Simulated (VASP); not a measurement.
# BAs (P1) in VASP: a series of runs

Runs on BAs. Level: PBE. Tasks: single point.

Program: VASP 6.6.1. These are calculated values, not measurements. Logs are shortened: lines on timing, memory, paths and dates and some standing lists are left out, and cuts for length are marked.

**1. The cell of the first run**

The typed cell holds 16 atoms: a = 6.756 Å, b = 6.756 Å, c = 6.756 Å, α = 60.00°, β = 60.00°, γ = 60.00°.

**2. Single point, PBE**

INCAR reads:

```
SYSTEM = BAs
  ALGO = Normal
  EDIFF = 1E-6
  ENCUT = 520
  GGA = PE
  ISIF = 2
  ISMEAR = -1
  LASPH = .True.
  LCHARG = .True.
  LELF = .True.
  LREAL = Auto
  LVHAR = .True.
  LWAVE = .False.
  NBANDS = 46
  NELM = 80
  PREC = Accurate
  SIGMA = 0.02
```

KPOINTS reads:

```
Automatic mesh
0
Gamma
  2 2 2
  0.5 0.5 0.5
```

POSCAR reads:

```
BAs
1.0
    4.7770000000      0.0000000000      4.7770000000
    4.7770000000      4.7770000000      0.0000000000
    0.0000000000      4.7770000000      4.7770000000
B As
8 8
Direct
   -0.0076180657      0.0015831066      0.0090120368
    0.0063303328      0.4987402135      0.0000090015
    0.5095947247     -0.0101963575     -0.0010290978
    0.4973287628      0.5055318191      0.0028562906
    0.0004399205     -0.0008135859      0.4949825204
   -0.0033198660      0.4904684949      0.5033500105
    0.5052790454     -0.0042143605      0.5012545531
    0.5005594515      0.4933264601      0.5021853674
    0.3761966716      0.3729812644      0.3738950178
    0.3784111367      0.8733805736      0.3730439606
    0.8767449236      0.3753308562      0.3755619636
    0.8782809295      0.8756937408      0.3744749843
    0.3746445468      0.3772870002      0.8782683693
    0.3712366548      0.8730319238      0.8745720117
    0.8705658363      0.3785149676      0.8724377224
    0.8726792966      0.8774695416      0.8759250576
```

Potentials or basis: VASP PAW PBE potentials, release 64 (B, As).

The run is started by

```
$ cat potpaw_PBE.64/B/POTCAR potpaw_PBE.64/As/POTCAR > POTCAR
$ mpirun -np 1 vasp_std > vasp.out
```

OUTCAR:

```text
SYSTEM = BAs
   EDIFF = 1E-6
   ENCUT = 520
   GGA = PE
   ISIF = 2
   ISMEAR = -1
   LASPH = .True.
   LREAL = Auto
   NELM = 80
   PREC = Accurate

 ion  position               nearest neighbor table
   1  0.992  0.002  0.009-  12 2.02  16 2.08  15 2.08  14 2.09
   2  0.006  0.499  0.000-  13 2.03  11 2.07  16 2.09  15 2.12
   3  0.510  0.990  0.999-  16 2.00  10 2.06  14 2.09  13 2.14
   4  0.497  0.506  0.003-  14 2.03   9 2.05  15 2.06  13 2.07
   5  0.000  0.999  0.495-  12 2.02  11 2.08  10 2.09  16 2.10
   6  0.997  0.490  0.503-  11 2.00  15 2.04   9 2.09  12 2.13
[... 8 lines left out ...]
  15  0.871  0.379  0.872-   6 2.04   4 2.06   1 2.08   2 2.12
  16  0.873  0.877  0.876-   3 2.00   1 2.08   2 2.09   5 2.10

  LATTYP: Found a face centered cubic cell.
 ALAT       =     9.5540000000

  Lattice vectors:

 A1 = (   4.7770000000,   0.0000000000,   4.7770000000)
 A2 = (   4.7770000000,   4.7770000000,   0.0000000000)
 A3 = (   0.0000000000,   4.7770000000,   4.7770000000)

Analysis of symmetry for initial positions (statically):
=====================================================================
 Subroutine PRICEL returns:
 Original cell was already a primitive cell.

 Routine SETGRP: Setting up the symmetry group for a
 face centered cubic supercell.

 Subroutine GETGRP returns: Found  1 space group operations
 (whereof  1 operations were pure point group operations)
 out of a pool of 48 trial point group operations.

The static configuration has the point symmetry C_1 .

Analysis of symmetry for dynamics (positions and initial velocities):
=====================================================================
 Subroutine PRICEL returns:
 Original cell was already a primitive cell.

 Routine SETGRP: Setting up the symmetry group for a
 face centered cubic supercell.

 Subroutine GETGRP returns: Found  1 space group operations
 (whereof  1 operations were pure point group operations)
 out of a pool of 48 trial point group operations.

The dynamic configuration has the point symmetry C_1 .

 Subroutine INISYM returns: Found  1 space group operations
 (whereof  1 operations are pure point group operations),
 and found     1 'primitive' translations

----------------------------------------------------------------------------------------

                                     Primitive cell

  volume of cell :     218.0197

[... 111 lines left out ...]
   IBRION =     -1    ionic relax: 0-MD 1-quasi-New 2-CG
   NFREE  =      0    steps in history (QN), initial steepest desc. (CG)
   ISIF   =      2    stress and relaxation
   ISYM   =      2    0-nonsym 1-usesym 2-fastsym
   POTIM  = 0.5000    time-step for ionic-motion
   TEBEG  =    0.0;   TEEND  =   0.0 temperature during run
   PSTRESS=    0.0 pullay stress
   NELECT =      64.0000    total number of electrons
   NUPDOWN=      -1.0000    fix difference up-down
   EMIN   =  10.00;   EMAX   =-10.00  energy-range for DOS
   EFERMI =   0.00;   METHOD = LEGACY
   ISMEAR =    -1;   SIGMA  =   0.02  broadening in eV -4-tet -1-fermi 0-gaus
   EFERMI_NEDOS =   21; number of points for ismear=-14 and -15
   IALGO  =     38    algorithm
   IMIX   =      4    mixing-type and parameters
     AMIX     =   0.40;   BMIX     =  1.00
     AMIX_MAG =   1.60;   BMIX_MAG =  1.00
  volume/ion in A,a.u.               =      13.63        91.95
  Fermi-wavevector in a.u.,A,eV,Ry     =   1.088018  2.056057 16.106360  1.183784
  Thomas-Fermi vector in A             =   2.224191
   LORBIT       =      0    0 simple, 1 ext, 2 COOP (PROOUT), +10 PAW based schemes
   GGA     = PE    functional components
   LHFCALC =     F    Hartree Fock is set to
   AEXX    =    0.0000 exact exchange contribution
   IVDW    =     0    specifies the selected vdW correction
   LEPSILON=     F    determine dielectric tensor
   LRPA    =     F    only Hartree local field effects (RPA)
 non-spin polarized calculation
  energy-cutoff  :      520.00
  volume of cell :      218.02
 maximum number of plane-waves:      5880
   NGX = 25   NGY = 25   NGZ = 25

 number of electron      64.0000001 magnetization

 Free energy of the ion-electron system (eV)
  ---------------------------------------------------
  ext. energy  EPLUGINS =         0.00000000
  ---------------------------------------------------
  free energy    TOTEN  =       -91.02147238 eV

  energy without entropy =      -91.02147238  energy(sigma->0) =      -91.02147238

 E-fermi :   6.2867     XC(G=0): -10.5843

 val. band max:        5.8248127625   @ k =   0.0000   0.0000  -0.2500
 cond. band min:       7.6640424903   @ k =   0.0000   0.2500   0.0000
 fundamental gap:      1.8392297278
 Fermi energy:         6.2867167837

 k-point     1 :       0.2500    0.2500    0.2500
  band No.  band energies     occupation
      1      -9.0278      2.00000
      2      -7.1731      2.00000
      3      -6.3795      2.00000
      4      -6.3305      2.00000
      5      -6.2665      2.00000
      6      -5.5293      2.00000
[... 741 lines left out ...]
     43      11.0432      0.00000
     44      11.2087      0.00000
 [bands above 44 left out]

------------------------ aborting loop because EDIFF is reached ----------------------------------------

  FORCE on cell =-STRESS in cart. coord.  units (eV):
  Direction    XX          YY          ZZ          XY          YZ          ZX
  --------------------------------------------------------------------------------------
  -------------------------------------------------------------------------------------
  Total        4.9620714      4.9602511      5.0093595     -0.7845038      0.6987415      0.5574765
  in kB       36.4651388     36.4517620     36.8126488     -5.7651410      5.1348930      4.0967684
  external PRESSURE =      36.5765165 kB  Pullay stress =       0.0000000 kB

 VOLUME and BASIS-vectors are now :
 -----------------------------------------------------------------------------
  energy-cutoff  :      520.00
  volume of cell :      218.02
      direct lattice vectors                 reciprocal lattice vectors
     4.777000000  0.000000000  4.777000000     0.104668202 -0.104668202  0.104668202
     4.777000000  4.777000000  0.000000000     0.104668202  0.104668202 -0.104668202
     0.000000000  4.777000000  4.777000000    -0.104668202  0.104668202  0.104668202

 POSITION                                       TOTAL-FORCE (eV/Angst)
 -----------------------------------------------------------------------------------
      4.74817      0.05061      4.78366         0.509230     -0.625117     -0.476447
      2.41272      2.38253      0.03028        -0.326014      0.186067     -0.644423
      7.16263      9.50038      7.20642        -0.228366      0.845075     -0.925570
      4.79066      2.42857      2.38938        -0.278202     -0.517507     -0.061899
      4.77522      7.13765      2.36663         0.365176      0.508061      0.660113
      7.10411      4.74747      7.16564         1.172268      0.435626      0.158796
[... 8 lines left out ...]
      5.96686      5.97580      8.32633         0.078130      0.338602      0.860003
      8.36046      8.37597      8.35308         0.329903     -0.707217      0.454122
 -----------------------------------------------------------------------------------
    total drift:                                0.008951     -0.008438      0.002308

  FREE ENERGIE OF THE ION-ELECTRON SYSTEM (eV)
  ---------------------------------------------------
  free  energy   TOTEN  =       -91.0214723821 eV

  energy  without entropy=      -91.0214723821  energy(sigma->0) =      -91.02147238
```

OSZICAR:

```text
N       E                     dE             d eps       ncg     rms          rms(c)
DAV:   1     0.219566705981E+03    0.21957E+03   -0.27230E+04  1472   0.122E+03
DAV:   2    -0.778091853549E+02   -0.29738E+03   -0.27888E+03  1828   0.201E+02
DAV:   3    -0.958675814522E+02   -0.18058E+02   -0.17855E+02  1912   0.491E+01
DAV:   4    -0.961415767886E+02   -0.27400E+00   -0.27264E+00  1888   0.610E+00
DAV:   5    -0.961474723627E+02   -0.58956E-02   -0.58900E-02  1838   0.774E-01    0.140E+01
DAV:   6    -0.915328222321E+02    0.46147E+01   -0.99980E+00  1772   0.983E+00    0.702E+00
DAV:   7    -0.910755070788E+02    0.45732E+00   -0.16629E+00  1976   0.404E+00    0.260E+00
DAV:   8    -0.910176039311E+02    0.57903E-01   -0.15138E-01  1806   0.143E+00    0.462E-01
DAV:   9    -0.910200239286E+02   -0.24200E-02   -0.99631E-03  1824   0.380E-01    0.166E-01
DAV:  10    -0.910213559190E+02   -0.13320E-02   -0.26423E-03  1822   0.175E-01    0.547E-02
DAV:  11    -0.910214743098E+02   -0.11839E-03   -0.31358E-04  1912   0.715E-02    0.325E-02
DAV:  12    -0.910214726097E+02    0.17001E-05   -0.14057E-05  1904   0.149E-02    0.893E-03
DAV:  13    -0.910214723821E+02    0.22761E-06   -0.36172E-06  1552   0.698E-03
   1 F= -.91021472E+02 E0= -.91021472E+02  d E =-.145677E-10
```

stdout:

```text
POSCAR found type information on POSCAR B As
 POSCAR found :  2 types and      16 ions
 scaLAPACK will be used
 LDA part: xc-table for (Slater+PW92), standard interpolation
 POSCAR, INCAR and KPOINTS ok, starting setup
 FFT: planning ... GRIDC
 FFT: planning ... GRID_SOFT
 FFT: planning ... GRID
 WAVECAR not read
 entering main loop
```

Wall time 4.6 min (1 thread of Intel Xeon Platinum 8488C (Sapphire Rapids), shared host); peak memory 0.39 GiB.

What came out:

* Free energy: -91.0215 eV
* Pressure: 3.7 GPa
* Largest force: 1.274 eV/Å
* Band gap on the k mesh: 1.84 eV

Forces on the atoms (eV/Å):
```
B    0.509 -0.625 -0.476
B   -0.326  0.186 -0.644
B   -0.228  0.845 -0.926
B   -0.278 -0.518 -0.062
B    0.365  0.508  0.660
B    1.172  0.436  0.159
B   -0.083 -0.012 -0.451
B    0.364  0.413 -0.073
As  -0.401  0.245  0.232
As  -0.255 -0.127  0.176
As  -0.616 -0.584 -0.539
As  -0.934 -0.220  0.197
As  -0.200 -0.828  0.324
As   0.503  0.650  0.108
As   0.078  0.339  0.860
As   0.330 -0.707  0.454
```

Stress tensor (GPa, compression positive):
```
 3.65 -0.58  0.41
-0.58  3.65  0.51
 0.41  0.51  3.68
```

Caveat: the k points lie up to 0.57 Å⁻¹ apart; the atoms stand as in a frame of molecular dynamics; a shifted mesh leaves out Γ, where band edges can lie; forces of over 1 eV/Å act on the atoms, so gaps and moduli don't describe the material at rest.

**3. Single point, PBE**

INCAR reads:

```
PREC = Accurate
ENCUT = 520
EDIFF = 1E-7
ISMEAR = -1
SIGMA = 0.02
LREAL = Auto
LASPH = True
NELM = 80
ALGO = Normal
ISIF = 2
LWAVE = False
LCHARG = False
GGA = PE
NBANDS = 46
```

KPOINTS is that of step 2.

POSCAR reads:

```
BAs
1.0
    4.7770000000      0.0000000000      4.7770000000
    4.7770000000      4.7770000000      0.0000000000
    0.0000000000      4.7770000000      4.7770000000
B As
8 8
Direct
   -0.0084891145      0.0067451329      0.0032812435
    0.0019570860      0.5026296839     -0.0006658991
    0.5009839858     -0.0052714046     -0.0007426209
    0.4967144651      0.5046790873      0.0032160352
    0.0056424534      0.0002315261      0.4977263973
    0.0017087084      0.4948384970      0.5008713628
    0.5060207243     -0.0049564580      0.4994059033
    0.5002521457      0.4947746494      0.5041939502
    0.3769011932      0.3702392715      0.3740173749
    0.3820523341      0.8708015491      0.3714000419
    0.8777978857      0.3747953737      0.3753687461
    0.8809778103      0.8745402973      0.3752068244
    0.3755343312      0.3776465355      0.8812186519
    0.3670851999      0.8725126649      0.8744073686
    0.8666841114      0.3815520201      0.8713403810
    0.8722762194      0.8788253088      0.8759892192
```

Potentials or basis: VASP PAW PBE potentials, release 64 (B, As).

The run is started by

```
$ cat potpaw_PBE.64/B/POTCAR potpaw_PBE.64/As/POTCAR > POTCAR
$ mpirun -np 1 vasp_std > vasp.out
```

It took 5 min on 1 thread of Intel Xeon Platinum 8488C (Sapphire Rapids), shared host; peak memory 0.39 GiB.

Results (log left out):

```
Free energy            : -91.0993 eV
Pressure               : 3.5 GPa
Largest force          : 1.186 eV/Å
Band gap on the k mesh : 1.96 eV
```

Forces on the atoms (eV/Å):
```
B    0.043 -0.313 -0.058
B   -0.253 -0.011 -0.277
B    0.114  0.264 -0.445
B   -0.226 -0.238 -0.050
B   -0.029  0.137  0.194
B    0.465  0.189 -0.182
B   -0.100 -0.053 -0.181
B    0.162  0.007  0.007
As  -0.040  0.504  0.495
As  -0.242  0.161  0.079
As  -0.292 -0.229 -0.398
As  -0.370 -0.009 -0.038
As  -0.582 -0.868 -0.395
As   0.868  0.648  0.143
As   0.482  0.211  1.063
As   0.002 -0.402  0.045
```

Stress tensor (GPa, compression positive):
```
 3.50 -0.30 -0.02
-0.30  3.49  0.06
-0.02  0.06  3.50
```

Levels at points of the mesh, in eV from the valence-band top:
| k point | band 30 | band 31 | band 32 | band 33 | band 34 | band 35 |
| --- | --- | --- | --- | --- | --- | --- |
| (0.25, 0.25, 0.25) | -1.24 | -0.09 | -0.02 | 1.96 | 1.98 | 2.04 |

Caveat: the k points lie up to 0.57 Å⁻¹ apart; the atoms stand as in a frame of molecular dynamics; a shifted mesh leaves out Γ, where band edges can lie; forces of over 1 eV/Å act on the atoms, so gaps and moduli don't describe the material at rest.
